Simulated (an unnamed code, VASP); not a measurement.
Given: the input of a run of the unnamed code on Cu.

Contents of input.yaml:

```yaml
crystal:
  lattice:
    - [0.0, 1.8075, 1.8075]
    - [1.8075, 0.0, 1.8075]
    - [1.8075, 1.8075, 0.0]
  atoms:
    - { symbol: Cu, position: [0.0, 0.0, 0.0] }
hamiltonian:
  xc: pbe0
  pseudopotentials: { kind: paw }
kpoints:
  mp_grid: { grid: [7, 7, 7] }
scf:
  occupations: { method: fermi_dirac, width: 0.05 }
output:
  forces: true
  stress: true
relax:
  f_tol: 0.01
  max_steps: 40
  cell: { stress_tol: 0.05 }
```

Potentials or basis: unnamed-code PAW.

Run with:

```bash
$ dft run input.yaml --threads 2 --pin off --max-ram 5632MiB --backend cpu --events-out ev --progress --plain --runs-dir out
```

Translate it to VASP 6.6.1. Potentials there: VASP PAW PBE potentials, release 64 (Cu).

As run (the cutoff follows the program's own potentials):

Contents of POSCAR:

```
Cu
1.0
    0.0000000000      1.8075000000      1.8075000000
    1.8075000000      0.0000000000      1.8075000000
    1.8075000000      1.8075000000      0.0000000000
Cu
1
Direct
    0.0000000000      0.0000000000      0.0000000000
```

Contents of INCAR.step1:

```
PREC = Accurate
ENCUT = 600
EDIFF = 1E-5
ISMEAR = -1
SIGMA = 0.05
LREAL = False
LASPH = True
NELM = 120
ALGO = Normal
LWAVE = True
LCHARG = False
GGA = PE
NBANDS = 12
GGA_COMPAT = False
IBRION = 2
ISIF = 3
EDIFFG = -0.005
NELMIN = 4
NSW = 100
```

INCAR.step2

```
PREC = Accurate
ENCUT = 600
EDIFF = 1E-7
ISMEAR = -1
SIGMA = 0.05
LREAL = False
LASPH = True
NELM = 120
ALGO = Normal
ISIF = 3
LWAVE = False
LCHARG = False
GGA = PE
LHFCALC = True
AEXX = 0.25
PRECFOCK = Normal
IBRION = 2
NSW = 60
EDIFFG = -0.01
ISTART = 1
GGA_COMPAT = False
NELMIN = 4
```

File KPOINTS:

```
Automatic mesh
0
Gamma
  7 7 7
```

Potentials or basis: VASP PAW PBE potentials, release 64 (Cu).

Command:

```bash
$ cat potpaw_PBE.64/Cu/POTCAR > POTCAR
$ cp INCAR.step1 INCAR
$ mpirun -np 1 vasp_std > vasp.out
$ cp INCAR.step2 INCAR
$ mpirun -np 1 vasp_std > vasp.out
```

Both were run:

|  | VASP | unnamed code | unnamed code less VASP |
| --- | --- | --- | --- |
| gap on the k mesh at the Fermi level, each at its own relaxed structure (eV) | none | none | - |
| relaxed volume (Å³/atom) | 11.97 | 11.93 | -0.036 |
| relaxed length of the cell vector where the two differ most in proportion (Å) | 2.568 | 2.565 | -0.0025 |

A gap of «none» marks a metal or a gap that the smearing closes. VASP's potentials hold 11 valence electrons a cell and the unnamed code's 19, so a difference there can come from the potentials and not from the codes.

The k mesh is coarse, so the values compare programs but aren't converged. Noted on the unnamed code's run: the plane-wave basis is chosen anew once the cell has moved, so the energies of steps on either side of that aren't comparable.

Run times:

|  | unnamed code | VASP |
| --- | --- | --- |
| wall time | 30 s | not given |
| run on | 2 threads | 1 core |
| processor | Arm Neoverse V1 | Intel Xeon 6975P-C (Granite Rapids) |
| launch command | `dft run input.yaml --threads 2 --pin off --max-ram 5632MiB --backend cpu --events-out ev --progress --plain --runs-dir out` | `mpirun -np 1 vasp_std > vasp.out` |

Each run was timed once on a shared host, so it is rough. The unnamed code's time covers its whole relaxation, of 4 steps. The unnamed code was a development build.
